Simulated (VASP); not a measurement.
Crystal: Pd.

```
Pd
1.0
     0.00000    1.94500    1.94500
     1.94500    0.00000    1.94500
     1.94500    1.94500    0.00000
Pd
1
Cartesian
  0.0000 0.0000 0.0000
```

```yaml
Program: VASP 6.6.1
Task: relaxation of cell and atoms
Functional: LDA
Potentials_or_basis: VASP PAW LDA potentials, release 64 (Pd)
Cutoff: 500 eV
k_mesh: 8 × 8 × 8
Occupations: fermi-dirac, width 0.1 eV
Spin: no spin polarisation
```

At the start: pressure -6.7 GPa; volume 14.72 Å³/atom.

Q: Where does the relaxation end?

A: Over 3 steps the energy falls by 10.3 meV/atom and the volume is 14.25 Å³/atom (-3.2 %); space group Fm-3m (No. 225, to 0.1 Å) before and after.

Step by step:
```tsv
step	energy change (eV)	largest force (eV/Å)	pressure (GPa)	volume (Å³)
1	0.0000	0.0000	-6.70	14.72
2	0.0244	0.0000	14.88	13.44
3	-0.0103	0.0000	-0.13	14.25
```

Final structure:
```
CELL_PARAMETERS angstrom
0.00000 1.92410 1.92410
1.92410 0.00000 1.92410
1.92410 1.92410 0.00000
ATOMIC_POSITIONS crystal
Pd 0.00000 0.00000 0.00000
```

Cost: the LDA cell relaxation behind this took 7.8 s of wall time on one MPI rank of AMD EPYC 7R13 (Zen 3). The command was `mpirun -np 1 vasp_std > vasp.out`. The host was shared, so the time is rough.
